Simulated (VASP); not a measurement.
# CmSe2 (Fm-3m) in VASP: a series of runs

Aim: see how the results for CmSe2 move with the level of theory and the settings. Levels: r2SCAN, PBE. Tasks: single point.

Program: VASP 6.6.1. These are calculated values, not measurements. Logs are shortened: lines on timing, memory, paths and dates and some standing lists are left out, and cuts for length are marked.

### Step 1. The cell of the first run

Symmetry: Fm-3m, No. 225, cubic system. The conventional cell has a = 6.909 Å, b = 6.909 Å, c = 6.909 Å, α = 90.00°, β = 90.00°, γ = 90.00°. Cm (site symmetry m-3m) has 8 Se at 2.99 Å within 3.9 Å. Se (site symmetry -43m) has 4 Cm at 2.99 Å and 6 Se at 3.45 Å within 3.9 Å.

### Step 2. Single point, r2SCAN, collinear spin

File POSCAR:

```
CmSe2
1.0
    0.0000000000      3.4547043033      3.4547043033
    3.4547043033      0.0000000000      3.4547043033
    3.4547043033      3.4547043033      0.0000000000
Cm Se
1 2
Direct
    0.0000000000      0.0000000000      0.0000000000
    0.2500000000      0.2500000000      0.2500000000
    0.7500000000      0.7500000000      0.7500000000
```

File INCAR.step1:

```
SYSTEM = CmSe2
PREC = Accurate ; ENCUT = 520
ISMEAR = 0 ; SIGMA = 0.05
LREAL = .False. ; LASPH = .True.
NELM = 150 ; ISPIN = 2
MAGMOM = 7.34 0 0 ; LMAXMIX = 6
NBANDS = 26 ; GGA = PE
ALGO = Normal ; EDIFF = 1E-4
LWAVE = .True. ; LCHARG = .False.
```

File INCAR.step2:

```
SYSTEM = CmSe2
PREC = Accurate ; ENCUT = 520
EDIFF = 1E-6 ; ISMEAR = 0
SIGMA = 0.05 ; LREAL = .False.
LASPH = .True. ; NELM = 150
ALGO = Normal ; ISIF = 2
LWAVE = .False. ; LCHARG = .False.
ISPIN = 2 ; MAGMOM = 7.34 0 0
LORBIT = 11 ; LMAXMIX = 6
METAGGA = R2SCAN ; LMIXTAU = .True.
NBANDS = 26 ; ISTART = 1
```

File KPOINTS:

```
Automatic mesh
0
Gamma
  8 8 8
  0 0 0
```

Potentials or basis: VASP PAW PBE potentials, release 64 (Cm, Se).

Started as:

```
$ cat potpaw_PBE.64/Cm/POTCAR potpaw_PBE.64/Se/POTCAR > POTCAR
$ cp INCAR.step1 INCAR
$ mpirun -np 1 vasp_std > vasp.out
$ cp INCAR.step2 INCAR
$ mpirun -np 1 vasp_std > vasp.out
```

OUTCAR:

```text
SYSTEM = CmSe2
   PREC = Accurate
   ENCUT = 520
   EDIFF = 1E-6
   ISMEAR = 0
   LREAL = .False.
   LASPH = .True.
   NELM = 150
   ISIF = 2
   ISPIN = 2
   LORBIT = 11
   METAGGA = R2SCAN
   ISTART = 1

 ion  position               nearest neighbor table
   1  0.000  0.000  0.000-   3 2.99   3 2.99   3 2.99   2 2.99   3 2.99   2 2.99   2 2.99   2 2.99

   2  0.250  0.250  0.250-   1 2.99   1 2.99   1 2.99   1 2.99
   3  0.750  0.750  0.750-   1 2.99   1 2.99   1 2.99   1 2.99

  LATTYP: Found a face centered cubic cell.
 ALAT       =     6.9094086066

  Lattice vectors:

 A1 = (   0.0000000000,   3.4547043033,   3.4547043033)
 A2 = (   3.4547043033,   0.0000000000,   3.4547043033)
 A3 = (   3.4547043033,   3.4547043033,   0.0000000000)

Analysis of symmetry for initial positions (statically):
=====================================================================
 Subroutine PRICEL returns:
 Original cell was already a primitive cell.

 Routine SETGRP: Setting up the symmetry group for a
 face centered cubic supercell.

 Subroutine GETGRP returns: Found 48 space group operations
 (whereof 48 operations were pure point group operations)
 out of a pool of 48 trial point group operations.

The static configuration has the point symmetry O_h .

Analysis of symmetry for dynamics (positions and initial velocities):
=====================================================================
 Subroutine PRICEL returns:
 Original cell was already a primitive cell.

 Routine SETGRP: Setting up the symmetry group for a
 face centered cubic supercell.

 Subroutine GETGRP returns: Found 48 space group operations
 (whereof 48 operations were pure point group operations)
 out of a pool of 48 trial point group operations.

The dynamic configuration has the point symmetry O_h .

Analysis of structural, dynamic, and magnetic symmetry:
=====================================================================
 Subroutine PRICEL returns:
 Original cell was already a primitive cell.

 Routine SETGRP: Setting up the symmetry group for a
 face centered cubic supercell.

 Subroutine GETGRP returns: Found 48 space group operations
 (whereof 48 operations were pure point group operations)
 out of a pool of 48 trial point group operations.

The overall configuration has the point symmetry O_h .

 Subroutine INISYM returns: Found 48 space group operations
 (whereof 48 operations are pure point group operations),
 and found     1 'primitive' translations

----------------------------------------------------------------------------------------

                                     Primitive cell

  volume of cell :      82.4637

  direct lattice vectors                    reciprocal lattice vectors
     0.000000000  3.454704303  3.454704303    -0.144730187  0.144730187  0.144730187
     3.454704303  0.000000000  3.454704303     0.144730187 -0.144730187  0.144730187
     3.454704303  3.454704303  0.000000000     0.144730187  0.144730187 -0.144730187

  length of vectors
     4.885689680  4.885689680  4.885689680     0.250680037  0.250680037  0.250680037

  position of ions in fractional coordinates (direct lattice)
     0.000000000  0.000000000  0.000000000
     0.250000000  0.250000000  0.250000000
     0.750000000  0.750000000  0.750000000

  ion indices of the primitive-cell ions
   primitive index   ion index
                 1           1
                 2           2
                 3           3

----------------------------------------------------------------------------------------

 KPOINTS: Automatic mesh

Automatic generation of k-mesh.
 Grid dimensions read from file:
 generate k-points for:    8    8    8

 Generating k-lattice:

  Cartesian coordinates                     Fractional coordinates (reciprocal lattice)
    -0.018091273  0.018091273  0.018091273     0.125000000  0.000000000  0.000000000
     0.018091273 -0.018091273  0.018091273     0.000000000  0.125000000  0.000000000
     0.018091273  0.018091273 -0.018091273     0.000000000  0.000000000  0.125000000

  Length of vectors
     0.031335005  0.031335005  0.031335005

  Shift w.r.t. Gamma in fractional coordinates (k-lattice)
     0.000000000  0.000000000  0.000000000

 Subroutine IBZKPT returns following result:
 ===========================================

 Found     29 irreducible k-points:

 Following reciprocal coordinates:
            Coordinates               Weight
  0.000000  0.000000  0.000000      1.000000
  0.125000  0.000000  0.000000      8.000000
  0.250000  0.000000  0.000000      8.000000
  0.375000  0.000000  0.000000      8.000000
  0.500000  0.000000  0.000000      4.000000
  0.125000  0.125000  0.000000      6.000000
[... 16 lines left out ...]
  0.500000  0.250000  0.125000     48.000000
 -0.375000  0.250000  0.125000     24.000000
 [... further k-points ...]
   k-points           NKPTS =     29   k-points in BZ     NKDIM =     29   number of bands    NBANDS=     26
   number of dos      NEDOS =    301   number of ions     NIONS =      3
   total plane-waves  NPLWV =  46656
   dimension x,y,z NGX =    36 NGY =   36 NGZ =   36
   dimension x,y,z NGXF=    72 NGYF=   72 NGZF=   72
   ions per type =               1   2
   NGX,Y,Z   is equivalent  to a cutoff of  12.25, 12.25, 12.25 a.u.
   NGXF,Y,Z  is equivalent  to a cutoff of  24.50, 24.50, 24.50 a.u.
 SYSTEM =  CmSe2
   PREC   = accura    normal or accurate (medium, high low for compatibility)
   ISTART =      1    job   : 0-new  1-cont  2-samecut
   ICHARG =      0    charge: 1-file 2-atom 10-const
   ISPIN  =      2    spin polarized calculation?
   LNONCOLLINEAR =      F non collinear calculations
   LSORBIT =      F    spin-orbit coupling
   LASPH  =      T    aspherical Exc in radial PAW
   ENCUT  =  520.0 eV  38.22 Ry    6.18 a.u.   9.08  9.08  9.08*2*pi/ulx,y,z
   NELM   =    150;   NELMIN=  2; NELMDL=  0     # of ELM steps
   EDIFF  = 0.1E-05   stopping-criterion for ELM
   LREAL  =      F    real-space projection
   EDIFFG = 0.1E-04   stopping-criterion for IOM
   NSW    =      0    number of steps for IOM
   IBRION =     -1    ionic relax: 0-MD 1-quasi-New 2-CG
   NFREE  =      0    steps in history (QN), initial steepest desc. (CG)
   ISIF   =      2    stress and relaxation
   ISYM   =      2    0-nonsym 1-usesym 2-fastsym
   POTIM  = 0.5000    time-step for ionic-motion
   TEBEG  =    0.0;   TEEND  =   0.0 temperature during run
   PSTRESS=    0.0 pullay stress
   NELECT =      30.0000    total number of electrons
   NUPDOWN=      -1.0000    fix difference up-down
   EMIN   =  10.00;   EMAX   =-10.00  energy-range for DOS
   EFERMI =   0.00;   METHOD = LEGACY
   ISMEAR =     0;   SIGMA  =   0.05  broadening in eV -4-tet -1-fermi 0-gaus
   EFERMI_NEDOS =   21; number of points for ismear=-14 and -15
   IALGO  =     38    algorithm
   IMIX   =      4    mixing-type and parameters
     AMIX     =   0.40;   BMIX     =  1.00
     AMIX_MAG =   1.60;   BMIX_MAG =  1.00
  volume/ion in A,a.u.               =      27.49       185.50
  Fermi-wavevector in a.u.,A,eV,Ry     =   1.168677  2.208479 18.582907  1.365805
  Thomas-Fermi vector in A             =   2.305160
   LORBIT       =     11    0 simple, 1 ext, 2 COOP (PROOUT), +10 PAW based schemes
   METAGGA = R2SCAN    functional components
   LHFCALC =     F    Hartree Fock is set to
   AEXX    =    0.0000 exact exchange contribution
   IVDW    =     0    specifies the selected vdW correction
   LEPSILON=     F    determine dielectric tensor
   LRPA    =     F    only Hartree local field effects (RPA)
 spin polarized calculation
 Gauss-broadening in eV      SIGMA  =   0.05
  energy-cutoff  :      520.00
  volume of cell :       82.46
 maximum number of plane-waves:      2252
   NGX = 19   NGY = 19   NGZ = 19

 number of electron      30.0000001 magnetization       6.0958136

 Free energy of the ion-electron system (eV)
  ---------------------------------------------------
  ext. energy  EPLUGINS =         0.00000000
  ---------------------------------------------------
  free energy    TOTEN  =      -127.81471171 eV

  energy without entropy =     -127.81286918  energy(sigma->0) =     -127.81379045

 E-fermi :   4.5669     XC(G=0): -10.1630

 val. band max:        4.5625974487   @ k =  -0.3750   0.3750   0.0000
 cond. band min:       4.5696119133   @ k =  -0.2500   0.5000   0.2500
 fundamental gap:      0.0070144646
 Fermi energy:         4.5668923683

 spin component 1

 k-point     1 :       0.0000    0.0000    0.0000
  band No.  band energies     occupation
      1     -48.3422      1.00000
      2     -17.4167      1.00000
      3     -17.4166      1.00000
      4     -17.4166      1.00000
      5      -8.6591      1.00000
      6      -6.4627      1.00000
[... 18 lines left out ...]
     25      11.5472      0.00000
     26      12.6457      0.00000
[... 644 lines left out ...]
      4     -17.4358      1.00000
      5      -7.5194      1.00000
      6      -7.2739      1.00000
[... 18 lines left out ...]
     25      11.9612      0.00000
     26      12.7356      0.00000

 [... further k-points ...]

 spin component 2

 k-point     1 :       0.0000    0.0000    0.0000
  band No.  band energies     occupation
      1     -43.8647      1.00000
      2     -14.5909      1.00000
      3     -14.5909      1.00000
      4     -14.5909      1.00000
      5      -9.0174      1.00000
      6      -6.9413      1.00000
[... 18 lines left out ...]
     25      11.9878      0.00000
     26      13.9203      0.00000
[... 644 lines left out ...]
      4     -14.6228      1.00000
      5      -7.8941      1.00000
      6      -7.5914      1.00000
[... 18 lines left out ...]
     25      12.7995      0.00000
     26      13.2644      0.00000

 [... further k-points ...]

------------------------ aborting loop because EDIFF is reached ----------------------------------------

  FORCE on cell =-STRESS in cart. coord.  units (eV):
  Direction    XX          YY          ZZ          XY          YZ          ZX
  --------------------------------------------------------------------------------------
  -------------------------------------------------------------------------------------
  Total       -0.2205922     -0.2205922     -0.2205922      0.0000000      0.0000000      0.0000000
  in kB       -4.2858612     -4.2858612     -4.2858612      0.0000000      0.0000000      0.0000000
  external PRESSURE =      -4.2858612 kB  Pullay stress =       0.0000000 kB

 VOLUME and BASIS-vectors are now :
 -----------------------------------------------------------------------------
  energy-cutoff  :      520.00
  volume of cell :       82.46
      direct lattice vectors                 reciprocal lattice vectors
     0.000000000  3.454704303  3.454704303    -0.144730187  0.144730187  0.144730187
     3.454704303  0.000000000  3.454704303     0.144730187 -0.144730187  0.144730187
     3.454704303  3.454704303  0.000000000     0.144730187  0.144730187 -0.144730187

 POSITION                                       TOTAL-FORCE (eV/Angst)
 -----------------------------------------------------------------------------------
      0.00000      0.00000      0.00000        -0.000000      0.000000     -0.000000
      1.72735      1.72735      1.72735         0.000000      0.000000      0.000000
      5.18206      5.18206      5.18206        -0.000000     -0.000000     -0.000000
 -----------------------------------------------------------------------------------
    total drift:                               -0.000000      0.000000      0.000000

  FREE ENERGIE OF THE ION-ELECTRON SYSTEM (eV)
  ---------------------------------------------------
  free  energy   TOTEN  =      -127.8147117144 eV

  energy  without entropy=     -127.8128691819  energy(sigma->0) =     -127.81379045

 total charge

# of ion       s       p       d       f       tot
--------------------------------------------------
    1        2.142   6.314   0.627   6.995  16.078
    2        1.460   2.422   0.020   0.000   3.902
    3        1.460   2.422   0.020   0.000   3.902
--------------------------------------------------
tot          5.062  11.158   0.666   6.995  23.881

 magnetization (x)

# of ion       s       p       d       f       tot
--------------------------------------------------
    1        0.029  -0.367   0.107   6.648   6.418
    2       -0.006  -0.281   0.003   0.000  -0.285
    3       -0.006  -0.281   0.003   0.000  -0.285
--------------------------------------------------
tot          0.017  -0.929   0.113   6.648   5.849
```

It took 12 min on 1 thread of Intel Xeon Platinum 8259CL at 2.50GHz (Skylake/Cascade Lake), shared host; peak memory 0.33 GiB.

Results:

```
Free energy                                           : -127.8147 eV
Pressure                                              : -0.4 GPa
Net moment                                            : 6.10 μB per cell
Site moments                                          : Cm +6.42; Se -0.28 μB
Valence electrons inside the program's atomic spheres : Cm 16.08; Se 3.90
```

Caveat: the magnetic or orbital state may not be the lowest; the PAW data sets were made with another functional, which shifts forces and pressure a little; spin-orbit coupling is left out, which moves the levels of the heavy elements. With open d or f shells a metallic result of r2SCAN can be an artefact of self-interaction; +U or a hybrid may open a gap.

### Step 3. Single point, PBE, collinear spin

This run uses another cell than the first one, of 35.12 Å³/atom.

File INCAR:

```
SYSTEM = CmSe2
PREC = Accurate
ENCUT = 520
EDIFF = 1E-6
ISMEAR = 0
SIGMA = 0.05
LREAL = .FALSE.
LASPH = .TRUE.
NELM = 150
ALGO = Normal
ISIF = 2
LWAVE = .FALSE.
LCHARG = .FALSE.
ISPIN = 2
MAGMOM = 6 0 0
LORBIT = 11
LMAXMIX = 6
GGA = PE
NBANDS = 26
```

File KPOINTS:

```
regular mesh
0
G
  6 6 6
  0 0 0
```

File POSCAR:

```
CmSe2
1.0
    0.0000000000      3.7485451898      3.7485451898
    3.7485451898      0.0000000000      3.7485451898
    3.7485451898      3.7485451898      0.0000000000
Cm Se
1 2
Direct
    0.0000000000      0.0000000000      0.0000000000
    0.2500000000      0.2500000000      0.2500000000
    0.7500000000      0.7500000000      0.7500000000
```

Potentials or basis: VASP PAW PBE potentials, release 64 (Cm, Se).

Started as:

```
$ cat potpaw_PBE.64/Cm/POTCAR potpaw_PBE.64/Se/POTCAR > POTCAR
$ mpirun -np 1 vasp_std > vasp.out
```

Wall time 9.4 min (1 thread of Intel Xeon Platinum 8259CL at 2.50GHz (Skylake/Cascade Lake), shared host); peak memory 0.34 GiB.

Results (log left out):

- Free energy: -27.8091 eV
- Pressure: -8.4 GPa
- Net moment: -6.13 μB per cell
- Site moments: Cm -6.64; Se +0.26 μB
- Valence electrons inside the program's atomic spheres: Cm 15.85; Se 3.75

Levels at points of the mesh, in eV from the Fermi level:
Spin up:
```tsv
k point	band 9	band 10	band 11	band 12	band 13	band 14	band 15	band 16
(0.00, 0.00, 0.00)	-2.39	-0.21	-0.21	-0.21	1.51	1.52	1.52	1.52
(0.50, 0.00, 0.00)	-1.76	-1.41	-1.09	-1.09	1.37	1.45	1.45	1.52
(0.50, 0.50, 0.00)	-2.07	-0.23	-0.23	0.09	1.41	1.42	1.42	1.47
```
Spin down:
| k point | band 15 | band 16 | band 17 | band 18 | band 19 | band 20 | band 21 | band 22 |
| --- | --- | --- | --- | --- | --- | --- | --- | --- |
| (0.00, 0.00, 0.00) | -2.31 | -2.30 | 0.46 | 0.46 | 0.46 | 2.42 | 2.57 | 2.57 |
| (0.50, 0.00, 0.00) | -1.69 | -1.69 | -0.87 | -0.61 | -0.61 | 2.97 | 2.97 | 3.75 |
| (0.50, 0.50, 0.00) | -1.64 | -1.64 | -0.14 | -0.14 | 1.11 | 1.96 | 3.42 | 3.62 |

Caveat: the magnetic or orbital state may not be the lowest; the cell stands under tension; spin-orbit coupling is left out, which moves the levels of the heavy elements. With open d or f shells a metallic result of PBE can be an artefact of self-interaction; +U or a hybrid may open a gap.
